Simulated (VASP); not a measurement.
A run of VASP 6.6.1:

POSCAR

```
ZnS
1.0
    3.8109987816      0.0000000000      0.0000000000
   -1.9054993908      3.3004217586      0.0000000000
    0.0000000000      0.0000000000      6.2340000000
Zn S
2 2
Direct
    0.2677337322      0.6666666667      0.0000000000
    0.6010670655      0.3333333333      0.5000000000
    0.3333333333      0.6666666667      0.3850000000
    0.6666666667      0.3333333333      0.8850000000
```

The input INCAR.step1:

```
SYSTEM = ZnS
PREC = Accurate
ENCUT = 520
ISMEAR = 0
SIGMA = 0.05
LREAL = .FALSE.
LASPH = .TRUE.
NELM = 80
NBANDS = 26
GGA = PE
ALGO = Normal
EDIFF = 1E-4
LWAVE = .TRUE.
LCHARG = .FALSE.
```

The input INCAR.step2:

```
SYSTEM = ZnS
PREC = Accurate
ENCUT = 520
EDIFF = 1E-6
ISMEAR = 0
SIGMA = 0.05
LREAL = .FALSE.
LASPH = .TRUE.
NELM = 80
ALGO = Normal
ISIF = 2
LWAVE = .FALSE.
LCHARG = .FALSE.
METAGGA = R2SCAN
LMIXTAU = .TRUE.
NBANDS = 26
ISTART = 1
```

File KPOINTS:

```
Automatic mesh
0
G
  6 6 4
  0 0 0
```

Potentials or basis: VASP PAW PBE potentials, release 64 (Zn, S).

Command:

```console
$ cat potpaw_PBE.64/Zn/POTCAR potpaw_PBE.64/S/POTCAR > POTCAR
$ cp INCAR.step1 INCAR
$ mpirun -np 1 vasp_std > vasp.out
$ cp INCAR.step2 INCAR
$ mpirun -np 1 vasp_std > vasp.out
```

Hardware: 1 thread of Intel(R) Xeon(R) Platinum 8375C CPU @ 2.90GHz (Ice Lake), with other jobs on the host.

How long does it take, and how much memory?

Wall time 3.8 min on 1 thread of Intel(R) Xeon(R) Platinum 8375C CPU @ 2.90GHz (Ice Lake) (shared host), peak memory 0.25 GiB. Counts: k points 47.
